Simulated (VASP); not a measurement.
# Ga3BSb2 (P4/mmm) in VASP: further runs

Runs on Ga3BSb2. Level: PBE. Tasks: single point, relaxation of cell and atoms.

All numbers are computed with VASP 6.6.1; they aren't measurements. Logs are shortened: lines on timing, memory, paths and dates and some standing lists are left out, and cuts for length are marked.

## Step 1: The cell of the first run

The structure is tetragonal, space group P4/mmm (No. 123). Conventional cell: a = 3.024 Å, b = 3.024 Å, c = 13.542 Å, α = 90.00°, β = 90.00°, γ = 90.00°. Ga (site symmetry 4mm) has 4 B at 2.52 Å and 5 Ga at 2.66 to 3.02 Å within 3.3 Å. Within 4.0 Å of Ga (site symmetry 4/mmm) lie 4 Ga at 3.02 Å and 8 Sb at 3.43 Å. B (site symmetry 4/mmm) has 8 Ga at 2.52 Å and 4 B at 3.02 Å within 3.3 Å. Sb (site symmetry 4mm) has 4 Sb at 3.02 Å and 8 Ga at 3.43 to 3.49 Å and 1 B at 4.09 Å within 4.1 Å.

The cell was generated, and may not be a known phase.

## Step 2: Single point, PBE

Input file INCAR:

```
ALGO = Normal
EDIFF = 1E-6
ENCUT = 520
GGA = PE
ISIF = 2
ISMEAR = 0
LASPH = True
LCHARG = False
LREAL = False
LWAVE = False
NBANDS = 35
NELM = 60
PREC = Accurate
SIGMA = 0.1
```

Input file KPOINTS:

```
k-points
0
Gamma
  6 6 2
```

Input file POSCAR:

```
Ga3BSb2
1.0
    3.0244349789      0.0000000000      0.0000000000
    0.0000000000      3.0244349789      0.0000000000
    0.0000000000      0.0000000000     13.5424651063
Ga B Sb
3 1 2
Direct
    0.5000000000      0.5000000000      0.0982572106
    0.5000000000      0.5000000000      0.5000000000
    0.5000000000      0.5000000000      0.9017427894
    0.0000000000      0.0000000000      0.0000000000
    0.0000000000      0.0000000000      0.3016496360
    0.0000000000      0.0000000000      0.6983503640
```

Potentials or basis: VASP PAW PBE potentials, release 64 (Ga_d, B, Sb).

Launch:

```
> cat potpaw_PBE.64/Ga_d/POTCAR potpaw_PBE.64/B/POTCAR potpaw_PBE.64/Sb/POTCAR > POTCAR
> mpirun -np 1 vasp_std > vasp.out
```

OUTCAR:

```text
EDIFF = 1E-6
   ENCUT = 520
   GGA = PE
   ISIF = 2
   ISMEAR = 0
   LASPH = True
   LREAL = False
   NELM = 60
   PREC = Accurate

 ion  position               nearest neighbor table
   1  0.500  0.500  0.098-   4 2.52   4 2.52   4 2.52   4 2.52   3 2.66
   2  0.500  0.500  0.500-
   3  0.500  0.500  0.902-   4 2.52   4 2.52   4 2.52   4 2.52   1 2.66
   4  0.000  0.000  0.000-   1 2.52   3 2.52   1 2.52   3 2.52   1 2.52   3 2.52   1 2.52   3 2.52

   5  0.000  0.000  0.302-
   6  0.000  0.000  0.698-

  LATTYP: Found a simple tetragonal cell.
 ALAT       =     3.0244349789
 C/A-ratio  =     4.4776843281

  Lattice vectors:

 A1 = (   3.0244349789,   0.0000000000,   0.0000000000)
 A2 = (   0.0000000000,   3.0244349789,   0.0000000000)
 A3 = (   0.0000000000,   0.0000000000,  13.5424651063)

Analysis of symmetry for initial positions (statically):
=====================================================================
 Subroutine PRICEL returns:
 Original cell was already a primitive cell.

 Routine SETGRP: Setting up the symmetry group for a
 simple tetragonal supercell.

 Subroutine GETGRP returns: Found 16 space group operations
 (whereof 16 operations were pure point group operations)
 out of a pool of 16 trial point group operations.

The static configuration has the point symmetry D_4h.

Analysis of symmetry for dynamics (positions and initial velocities):
=====================================================================
 Subroutine PRICEL returns:
 Original cell was already a primitive cell.

 Routine SETGRP: Setting up the symmetry group for a
 simple tetragonal supercell.

 Subroutine GETGRP returns: Found 16 space group operations
 (whereof 16 operations were pure point group operations)
 out of a pool of 16 trial point group operations.

The dynamic configuration has the point symmetry D_4h.

 Subroutine INISYM returns: Found 16 space group operations
 (whereof 16 operations are pure point group operations),
 and found     1 'primitive' translations

----------------------------------------------------------------------------------------

                                     Primitive cell

  volume of cell :     123.8757

  direct lattice vectors                    reciprocal lattice vectors
     3.024434979  0.000000000  0.000000000     0.330640271  0.000000000  0.000000000
     0.000000000  3.024434979  0.000000000     0.000000000  0.330640271  0.000000000
     0.000000000  0.000000000 13.542465106     0.000000000  0.000000000  0.073841800

  length of vectors
     3.024434979  3.024434979 13.542465106     0.330640271  0.330640271  0.073841800

  position of ions in fractional coordinates (direct lattice)
     0.500000000  0.500000000  0.098257211
     0.500000000  0.500000000  0.500000000
     0.500000000  0.500000000  0.901742789
     0.000000000  0.000000000  0.000000000
     0.000000000  0.000000000  0.301649636
     0.000000000  0.000000000  0.698350364

  ion indices of the primitive-cell ions
   primitive index   ion index
                 1           1
                 2           2
                 3           3
                 4           4
                 5           5
                 6           6

----------------------------------------------------------------------------------------

 KPOINTS: k-points

Automatic generation of k-mesh.
 Grid dimensions read from file:
 generate k-points for:    6    6    2

 Generating k-lattice:

  Cartesian coordinates                     Fractional coordinates (reciprocal lattice)
     0.055106712  0.000000000  0.000000000     0.166666667  0.000000000  0.000000000
     0.000000000  0.055106712  0.000000000     0.000000000  0.166666667  0.000000000
     0.000000000  0.000000000  0.036920900     0.000000000  0.000000000  0.500000000

  Length of vectors
     0.055106712  0.055106712  0.036920900

  Shift w.r.t. Gamma in fractional coordinates (k-lattice)
     0.000000000  0.000000000  0.000000000

 Subroutine IBZKPT returns following result:
 ===========================================

 Found     20 irreducible k-points:

 Following reciprocal coordinates:
            Coordinates               Weight
  0.000000  0.000000  0.000000      1.000000
  0.166667  0.000000  0.000000      4.000000
  0.333333  0.000000  0.000000      4.000000
  0.500000  0.000000  0.000000      2.000000
  0.166667  0.166667  0.000000      4.000000
  0.333333  0.166667  0.000000      8.000000
[... 12 lines left out ...]
  0.500000  0.333333  0.500000      4.000000
  0.500000  0.500000  0.500000      1.000000
   k-points           NKPTS =     20   k-points in BZ     NKDIM =     20   number of bands    NBANDS=     35
   number of dos      NEDOS =    301   number of ions     NIONS =      6
   total plane-waves  NPLWV =  62208
   dimension x,y,z NGX =    24 NGY =   24 NGZ =  108
   dimension x,y,z NGXF=    48 NGYF=   48 NGZF=  216
   ions per type =               3   1   2
   NGX,Y,Z   is equivalent  to a cutoff of  13.19, 13.19, 13.26 a.u.
   NGXF,Y,Z  is equivalent  to a cutoff of  26.38, 26.38, 26.52 a.u.
 SYSTEM =  unknown system
   PREC   = accura    normal or accurate (medium, high low for compatibility)
   ISTART =      0    job   : 0-new  1-cont  2-samecut
   ICHARG =      2    charge: 1-file 2-atom 10-const
   ISPIN  =      1    spin polarized calculation?
   LNONCOLLINEAR =      F non collinear calculations
   LSORBIT =      F    spin-orbit coupling
   LASPH  =      T    aspherical Exc in radial PAW
   ENCUT  =  520.0 eV  38.22 Ry    6.18 a.u.   5.62  5.62 25.18*2*pi/ulx,y,z
   NELM   =     60;   NELMIN=  2; NELMDL= -5     # of ELM steps
   EDIFF  = 0.1E-05   stopping-criterion for ELM
   LREAL  =      F    real-space projection
   EDIFFG = 0.1E-04   stopping-criterion for IOM
   NSW    =      0    number of steps for IOM
   IBRION =     -1    ionic relax: 0-MD 1-quasi-New 2-CG
   NFREE  =      0    steps in history (QN), initial steepest desc. (CG)
   ISIF   =      2    stress and relaxation
   ISYM   =      2    0-nonsym 1-usesym 2-fastsym
   POTIM  = 0.5000    time-step for ionic-motion
   TEBEG  =    0.0;   TEEND  =   0.0 temperature during run
   PSTRESS=    0.0 pullay stress
   NELECT =      52.0000    total number of electrons
   NUPDOWN=      -1.0000    fix difference up-down
   EMIN   =  10.00;   EMAX   =-10.00  energy-range for DOS
   EFERMI =   0.00;   METHOD = LEGACY
   ISMEAR =     0;   SIGMA  =   0.10  broadening in eV -4-tet -1-fermi 0-gaus
   EFERMI_NEDOS =   21; number of points for ismear=-14 and -15
   IALGO  =     38    algorithm
   IMIX   =      4    mixing-type and parameters
     AMIX     =   0.40;   BMIX     =  1.00
     AMIX_MAG =   1.60;   BMIX_MAG =  1.00
  volume/ion in A,a.u.               =      20.65       139.33
  Fermi-wavevector in a.u.,A,eV,Ry     =   1.225784  2.316395 20.443378  1.502546
  Thomas-Fermi vector in A             =   2.360809
   LORBIT       =      0    0 simple, 1 ext, 2 COOP (PROOUT), +10 PAW based schemes
   GGA     = PE    functional components
   LHFCALC =     F    Hartree Fock is set to
   AEXX    =    0.0000 exact exchange contribution
   IVDW    =     0    specifies the selected vdW correction
   LEPSILON=     F    determine dielectric tensor
   LRPA    =     F    only Hartree local field effects (RPA)
 non-spin polarized calculation
 Gauss-broadening in eV      SIGMA  =   0.10
  energy-cutoff  :      520.00
  volume of cell :      123.88
 maximum number of plane-waves:      3368
 NGX is ok and might be reduce to    24

 number of electron      52.0000038 magnetization

 Free energy of the ion-electron system (eV)
  ---------------------------------------------------
  ext. energy  EPLUGINS =         0.00000000
  ---------------------------------------------------
  free energy    TOTEN  =       -20.58388594 eV

  energy without entropy =      -20.56263790  energy(sigma->0) =      -20.57326192

 E-fermi :   6.4484     XC(G=0): -10.4721

 val. band max:        6.4198950011   @ k =   0.3333   0.1667   0.0000
 cond. band min:       6.4532760831   @ k =   0.3333   0.1667   0.0000
 fundamental gap:      0.0333810820
 Fermi energy:         6.4483931085

 k-point     1 :       0.0000    0.0000    0.0000
  band No.  band energies     occupation
      1      -8.5846      2.00000
      2      -8.5134      2.00000
      3      -8.4097      2.00000
      4      -8.4019      2.00000
      5      -8.4019      2.00000
      6      -8.3559      2.00000
[... 27 lines left out ...]
     34      14.0474      0.00000
     35      14.1063      0.00000

 k-point     2 :       0.1667    0.0000    0.0000
  band No.  band energies     occupation
      1      -8.5578      2.00000
      2      -8.4896      2.00000
      3      -8.4266      2.00000
      4      -8.4000      2.00000
      5      -8.3990      2.00000
      6      -8.3716      2.00000
[... 27 lines left out ...]
     34      13.2137      0.00000
     35      13.9627      0.00000

 k-point     3 :       0.3333    0.0000    0.0000
  band No.  band energies     occupation
      1      -8.5337      2.00000
      2      -8.4734      2.00000
      3      -8.4143      2.00000
      4      -8.4027      2.00000
      5      -8.3962      2.00000
      6      -8.3855      2.00000
[... 27 lines left out ...]
     34      12.2777      0.00000
     35      13.7020      0.00000

 k-point     4 :       0.5000    0.0000    0.0000
  band No.  band energies     occupation
      1      -8.5271      2.00000
      2      -8.4958      2.00000
      3      -8.4182      2.00000
      4      -8.3943      2.00000
      5      -8.3857      2.00000
      6      -8.3797      2.00000
[... 27 lines left out ...]
     34      13.1266      0.00000
     35      13.1652      0.00000

 k-point     5 :       0.1667    0.1667    0.0000
  band No.  band energies     occupation
      1      -8.5164      2.00000
      2      -8.4798      2.00000
      3      -8.4272      2.00000
      4      -8.4198      2.00000
      5      -8.3898      2.00000
      6      -8.3833      2.00000
[... 486 lines left out ...]
 k-point    18 :       0.3333    0.3333    0.5000
  band No.  band energies     occupation
      1      -8.4719      2.00000
      2      -8.4625      2.00000
      3      -8.4562      2.00000
      4      -8.4210      2.00000
      5      -8.3687      2.00000
      6      -8.3407      2.00000
[... 27 lines left out ...]
     34       9.3076      0.00000
     35       9.9381      0.00000

 k-point    19 :       0.5000    0.3333    0.5000
  band No.  band energies     occupation
      1      -8.4939      2.00000
      2      -8.4798      2.00000
      3      -8.4548      2.00000
      4      -8.4125      2.00000
      5      -8.3599      2.00000
      6      -8.3285      2.00000
[... 27 lines left out ...]
     34       8.9947      0.00000
     35       9.4141      0.00000

 k-point    20 :       0.5000    0.5000    0.5000
  band No.  band energies     occupation
      1      -8.5183      2.00000
      2      -8.4747      2.00000
      3      -8.4747      2.00000
      4      -8.3960      2.00000
      5      -8.3512      2.00000
      6      -8.3422      2.00000
[... 27 lines left out ...]
     34       7.7930      0.00000
     35       7.9851      0.00000

------------------------ aborting loop because EDIFF is reached ----------------------------------------

  FORCE on cell =-STRESS in cart. coord.  units (eV):
  Direction    XX          YY          ZZ          XY          YZ          ZX
  --------------------------------------------------------------------------------------
  -------------------------------------------------------------------------------------
  Total        0.0506699      0.0506699      0.2888633      0.0000000     -0.0000000      0.0000000
  in kB        0.6553511      0.6553511      3.7360853      0.0000000     -0.0000000      0.0000000
  external PRESSURE =       1.6822625 kB  Pullay stress =       0.0000000 kB

 VOLUME and BASIS-vectors are now :
 -----------------------------------------------------------------------------
  energy-cutoff  :      520.00
  volume of cell :      123.88
      direct lattice vectors                 reciprocal lattice vectors
     3.024434979  0.000000000  0.000000000     0.330640271  0.000000000  0.000000000
     0.000000000  3.024434979  0.000000000     0.000000000  0.330640271  0.000000000
     0.000000000  0.000000000 13.542465106     0.000000000  0.000000000  0.073841800

 POSITION                                       TOTAL-FORCE (eV/Angst)
 -----------------------------------------------------------------------------------
      1.51222      1.51222      1.33064         0.000000      0.000000      0.030192
      1.51222      1.51222      6.77123         0.000000      0.000000     -0.000000
      1.51222      1.51222     12.21182         0.000000      0.000000     -0.030192
      0.00000      0.00000      0.00000         0.000000      0.000000     -0.000000
      0.00000      0.00000      4.08508        -0.000000      0.000000      0.002649
      0.00000      0.00000      9.45739         0.000000     -0.000000     -0.002649
 -----------------------------------------------------------------------------------
    total drift:                                0.000000     -0.000000      0.000000

  FREE ENERGIE OF THE ION-ELECTRON SYSTEM (eV)
  ---------------------------------------------------
  free  energy   TOTEN  =       -20.5838859450 eV

  energy  without entropy=      -20.5626379024  energy(sigma->0) =      -20.57326192
```

Wall time 45 s (1 thread of Intel Xeon Platinum 8488C (Sapphire Rapids), shared host); peak memory 0.28 GiB.

What came out:

```yaml
Free_energy: -20.5839 eV
Pressure: 0.2 GPa
Largest_force: 0.030 eV/Å
Band_gap_on_the_k_mesh: zero (bands 26 and 27 overlap by 4.85 eV)
```

Forces on the atoms (eV/Å):
```
Ga   0.000  0.000  0.030
Ga   0.000  0.000  0.000
Ga   0.000  0.000 -0.030
B    0.000  0.000  0.000
Sb   0.000  0.000  0.003
Sb   0.000  0.000 -0.003
```

Stress tensor (GPa, compression positive):
```
0.07 0.00 0.00
0.00 0.07 0.00
0.00 0.00 0.37
```

Levels at points of the mesh, in eV from the Fermi level:
| k point | band 24 | band 25 | band 26 | band 27 | band 28 | band 29 |
| --- | --- | --- | --- | --- | --- | --- |
| (0.00, 0.00, 0.00) | 1.45 | 1.45 | 1.71 | 4.04 | 4.04 | 4.20 |
| (0.50, 0.00, 0.00) | -3.51 | -3.24 | -0.51 | 0.06 | 0.75 | 1.62 |
| (0.50, 0.50, 0.00) | -3.21 | -3.21 | -2.03 | -0.87 | 0.33 | 0.44 |
| (0.00, 0.00, 0.50) | 1.45 | 1.45 | 3.54 | 3.98 | 3.98 | 4.26 |
| (0.50, 0.00, 0.50) | -2.78 | -2.48 | -1.39 | -0.65 | 1.62 | 2.60 |
| (0.50, 0.50, 0.50) | -3.00 | -3.00 | -2.04 | -0.81 | 0.16 | 0.16 |

Caveat: spin-orbit coupling is left out, which moves the levels of the heavy elements.

## Step 3: Relaxation of cell and atoms, PBE

This run uses another cell than the first one, of 19.35 Å³/atom.

Input file INCAR:

```
PREC     = Accurate       # precision mode
ENCUT    = 600            # plane-wave cutoff, eV
EDIFF    = 1E-7           # SCF threshold, eV
ISMEAR   = 0              # smearing method
SIGMA    = 0.1            # smearing width, eV
LREAL    = F              # projectors in reciprocal space
LASPH    = T              # aspherical terms in the spheres
NELM     = 100            # most SCF steps
ALGO     = Normal         # electronic algorithm
ISIF     = 3              # what is computed and relaxed
LWAVE    = F              # write WAVECAR
LCHARG   = F              # write CHGCAR
GGA      = PE             # functional
IBRION   = 2              # ionic algorithm
NSW      = 90             # ionic steps
EDIFFG   = -0.04          # ionic threshold
```

Input file KPOINTS:

```
Automatic mesh
0
Gamma
  6 6 2
```

Input file POSCAR:

```
Ga3BSb2
1.0
    3.3862006600      0.0000000000      0.0000000000
    0.0000000000      3.3862006600      0.0000000000
    0.0000000000      0.0000000000     10.1237520100
Ga B Sb
3 1 2
Direct
    0.5000000000      0.5000000000      0.1837450000
    0.5000000000      0.5000000000      0.5000000000
    0.5000000000      0.5000000000      0.8162550000
    0.0000000000      0.0000000000      0.0000000000
    0.0000000000      0.0000000000      0.3342649900
    0.0000000000      0.0000000000      0.6657350100
```

Potentials or basis: VASP PAW PBE potentials, release 64 (Ga_d, B, Sb).

Launch:

```
> cat potpaw_PBE.64/Ga_d/POTCAR potpaw_PBE.64/B/POTCAR potpaw_PBE.64/Sb/POTCAR > POTCAR
> mpirun -np 1 vasp_std > vasp.out
```

It took 25 min on 1 thread of Intel Xeon Platinum 8488C (Sapphire Rapids), shared host; peak memory 0.3 GiB.

Results (log left out):

```
Free energy                           : -20.5731 eV
Relaxed volume                        : 20.75 Å³/atom
Relaxed cell                          : a = 3.024 Å, b = 3.024 Å, c = 13.616 Å, α = 90.00°, β = 90.00°, γ = 90.00°
Space group after relaxing (to 0.1 Å) : P4/mmm (No. 123)
Energy gained by relaxing             : 353.5 meV/atom
Ionic steps                           : 36
Pressure after relaxing               : 0.0 GPa
Largest force after relaxing          : 0.039 eV/Å
Band gap on the k mesh                : zero (bands 26 and 27 overlap by 4.78 eV)
```

Forces in eV/Å, atoms in the order of the input:
```
Ga   0.000  0.000  0.029
Ga   0.000  0.000  0.000
Ga   0.000  0.000 -0.029
B    0.000  0.000  0.000
Sb   0.000  0.000  0.039
Sb   0.000  0.000 -0.039
```

Stress tensor (GPa, compression positive):
```
 0.00  0.00  0.00
 0.00  0.00  0.00
 0.00  0.00 -0.15
```

The path:
```tsv
step	energy change (eV)	largest force (eV/Å)	pressure (GPa)	volume (Å³)
1	0.0000	1.8745	7.93	116.08
2	-0.5587	1.0403	-1.71	132.90
3	-0.5589	1.0331	-1.78	133.10
4	-0.7207	1.0594	-1.64	130.85
5	-1.1747	0.9629	-0.90	124.17
6	-0.5119	5.3459	8.38	111.23
7	-1.2466	0.9820	-0.38	122.19
8	-1.4390	0.7117	1.73	116.66
9	-1.4428	0.6563	1.18	117.66
10	-1.4442	0.6769	1.39	117.26
11	-1.5060	0.9967	-0.40	120.44
12	-1.5207	0.5814	-0.02	119.50
13	-1.6210	0.2598	-0.85	121.05
14	-1.6427	0.2496	-0.89	121.42
15	-1.6803	0.1909	-0.98	122.07
16	-1.6771	0.6042	-0.29	123.12
17	-1.8370	0.6765	-0.49	122.89
18	-1.8540	0.6777	-0.36	122.64
19	-1.8512	0.7219	0.25	121.92
20	-2.0018	0.2820	-0.37	123.36
21	-2.0123	0.2022	-0.33	123.76
22	-2.0128	0.1874	-0.31	123.85
23	-2.0552	0.2287	0.65	122.34
24	-1.8972	0.2160	5.37	117.28
25	-2.0727	0.3202	1.09	121.63
26	-2.0715	0.3281	2.80	119.52
27	-2.0856	0.3656	1.72	120.77
28	-2.0862	0.3622	2.03	120.38
29	-2.0944	0.2816	1.95	120.73
30	-2.0962	0.2240	1.91	120.96
31	-2.1055	0.1898	1.47	121.72
32	-2.1199	0.0955	0.22	124.04
33	-2.1204	0.0759	-0.04	124.57
34	-2.1204	0.0733	-0.10	124.64
35	-2.1206	0.0620	-0.04	124.61
36	-2.1212	0.0386	-0.05	124.52
```

Final structure:
```
CELL_PARAMETERS angstrom
3.02410 0.00000 0.00000
0.00000 3.02410 0.00000
0.00000 0.00000 13.61622
ATOMIC_POSITIONS crystal
Ga 0.50000 0.50000 0.09779
Ga 0.50000 0.50000 0.50000
Ga 0.50000 0.50000 0.90221
B 0.00000 0.00000 0.00000
Sb 0.00000 0.00000 0.30001
Sb 0.00000 0.00000 0.69999
```

Levels at points of the mesh, in eV from the Fermi level:
| k point | band 24 | band 25 | band 26 | band 27 | band 28 | band 29 |
| --- | --- | --- | --- | --- | --- | --- |
| (0.00, 0.00, 0.00) | 1.45 | 1.45 | 1.64 | 4.10 | 4.10 | 4.24 |
| (0.50, 0.00, 0.00) | -3.49 | -3.20 | -0.50 | 0.04 | 0.67 | 1.60 |
| (0.50, 0.50, 0.00) | -3.17 | -3.17 | -1.99 | -0.87 | 0.33 | 0.44 |
| (0.00, 0.00, 0.50) | 1.45 | 1.45 | 3.50 | 4.03 | 4.03 | 4.16 |
| (0.50, 0.00, 0.50) | -2.82 | -2.47 | -1.37 | -0.64 | 1.52 | 2.55 |
| (0.50, 0.50, 0.50) | -2.97 | -2.97 | -2.00 | -0.82 | 0.17 | 0.17 |

Caveat: a cell axis changed by over 15 % at a fixed basis, so the end point is rough; spin-orbit coupling is left out, which moves the levels of the heavy elements.

The gap in the log of VASP goes by the Fermi energy; the results here count the filled bands.